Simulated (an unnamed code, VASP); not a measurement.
## Two plane-wave programs on InP

The input POSCAR:

```
InP
1.0
    0.0000000000      2.7688340000      2.7688340000
    2.7688340000      0.0000000000      2.7688340000
    2.7688340000      2.7688340000      0.0000000000
In P
1 1
Direct
    0.0000000000      0.0000000000      0.0000000000
    0.5000000000      0.5000000000      0.5000000000
```

File INCAR.step1:

```
ALGO = Normal
EDIFF = 1E-5
ENCUT = 600
GGA = PE
ISMEAR = -1
LASPH = True
LCHARG = False
LREAL = False
LWAVE = True
NBANDS = 16
NELM = 60
PREC = Accurate
SIGMA = 0.05
```

Contents of INCAR.step2:

```
AEXX = 1.0
AGGAC = 0.0
ALDAC = 0.0
ALGO = Normal
EDIFF = 1E-6
EDIFFG = -0.01
ENCUT = 600
GGA = PE
IBRION = 2
ISIF = 3
ISMEAR = -1
ISTART = 1
LASPH = True
LCHARG = False
LHFCALC = True
LREAL = False
LWAVE = False
NELM = 60
NSW = 60
PREC = Accurate
PRECFOCK = Normal
SIGMA = 0.05
```

File KPOINTS:

```
k-points
0
Gamma
  4 4 4
```

The input input:

```
crystal:
  lattice:
    - [0.0, 2.768834, 2.768834]
    - [2.768834, 0.0, 2.768834]
    - [2.768834, 2.768834, 0.0]
  atoms:
    - { symbol: In, position: [0.0, 0.0, 0.0] }
    - { symbol: P, position: [0.5, 0.5, 0.5] }
hamiltonian:
  xc: hf
  pseudopotentials: { kind: paw }
kpoints:
  mp_grid: { grid: [4, 4, 4] }
scf:
  occupations: { method: fermi_dirac, width: 0.05 }
output:
  forces: true
  stress: true
  eigenvalues: true
relax:
  f_tol: 0.01
  max_steps: 40
  cell: { stress_tol: 0.05 }
```

Alike in both runs: task relaxation of cell and atoms; functional HF; k mesh 4 × 4 × 4; occupations fermi-dirac, width 0.05 eV; no spin polarisation.

```csv
,VASP,unnamed code
version,VASP 6.6.1,unnamed code
potentials or method,"VASP PAW PBE potentials, release 64 (In_d, P)",unnamed-code PAW
plane-wave cutoff (eV),600,420
valence electrons in the cell,18,18
```

The unnamed code gave:

| Quantity | Value |
| --- | --- |
| gap on the k mesh at the Fermi level, each at its own relaxed structure (eV) | none |
| relaxed volume (Å³/atom) | 21.60 |
| relaxed length of the cell vector where the two differ most in proportion (Å) | 3.938 |

Q: Which values does VASP return?

A: gap on the k mesh at the Fermi level, each at its own relaxed structure (eV): none; relaxed volume (Å³/atom): 21.45; relaxed length of the cell vector where the two differ most in proportion (Å): 3.929.

VASP's potentials were made for PBE, not for HF. A gap of «none» marks a metal or a gap that the smearing closes.

The k mesh is coarse, so the values compare programs but aren't converged. Noted on the unnamed code's run: the plane-wave basis is chosen anew once the cell has moved, so the energies of steps on either side of that aren't comparable.

Cost of the runs:

- unnamed code: 82 s of wall time on 1 NVIDIA H100 GPU, with 2 threads of an AMD EPYC 7R13 (Zen 3).

Each time is that of a single run on a shared host, so it is rough. The unnamed code's time covers its whole relaxation, of 5 steps. The unnamed code was a development build.
